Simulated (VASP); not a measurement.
Runs of VASP 6.6.1 on B3Pd. The structure is that of space group Pm-3m (No. 221), or close to it. The cells are those of the table. 

| cell | gap on the mesh (eV) | pressure (GPa) |
| --- | --- | --- |
| a = 3.286 Å, 4 atoms | none | -0.4 |
| a = 3.287 Å, 4 atoms | none | -0.6 |
| a = 3.297, b = 3.297, c = 3.262 Å, 4 atoms | none | (a) |
| a = 3.336, b = 3.336, c = 3.183 Å, 4 atoms | none | -0.1 |

Alike in all rows: task single point; level PBE; potentials or basis VASP PAW PBE potentials, release 64 (B, Pd); no spin polarisation; k mesh 6 × 6 × 6; cutoff (eV) 500; smearing gaussian 0.2 eV.

**Question.** Estimate the missing entries.

**Answer.** (a) -0.2.

A k mesh can miss the band edges, and the runs leave out spin-orbit coupling on Pd.

A gap of «none» marks levels without a gap at the run's occupations.

Time and hardware: 4 timed runs behind this (PBE single point; inputs of 4 atoms) needed 7.2 to 20 s of wall time each, on one MPI rank of AMD EPYC 7R13 or Intel Xeon 6975P-C (Granite Rapids). The hosts were shared with other jobs, which can slow a run.
